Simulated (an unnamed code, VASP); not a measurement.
SiBiS in VASP and in the unnamed code

```
CELL_PARAMETERS angstrom
3.55332 0.00000 0.00000
0.00000 3.55332 0.00000
0.00000 0.00000 5.73200
ATOMIC_POSITIONS crystal
Si 0.00000 0.00000 0.50000
Bi 0.50000 0.50000 0.00000
S 0.50000 0.50000 0.50000
```

Alike in both runs: functional PBE; k mesh 14 × 14 × 8; occupations gaussian, width 0.1 eV; no spin polarisation.

The unnamed code relaxed the structure, and its values are those at the end. VASP's run is a single point on that final structure, the one shown.

|  | VASP | unnamed code |
| --- | --- | --- |
| version | VASP 6.6.1 | unnamed code |
| potentials or method | VASP PAW PBE potentials, release 64 (Si, Bi_d, S) | scalar-relativistic, plane waves, PAW |
| plane-wave cutoff (eV) | 520 | 420 |
| valence electrons in the cell | 25 | 25 |

```tsv
	VASP	unnamed code	unnamed code less VASP
gap on the k mesh at the Fermi level (eV)	none	none	-
pressure (GPa)	0.0	0.0	+0.05
```

A gap of «none» marks a metal or a gap that the smearing closes. With one functional, cell and mesh, what is left measures potentials, basis and numerics.

Spin-orbit coupling is off throughout.

How long it took:

- unnamed code: 63 s of wall time on 1 thread of an Arm Neoverse V1, started by `dft run input.yaml --threads 1 --pin off --max-ram 2560MiB --backend cpu --events-out ev --progress --plain --runs-dir out`.

Each time is that of a single run on a host shared with other jobs, which can slow it. The unnamed code's time covers its whole relaxation, of 5 steps. The unnamed code was a development build.
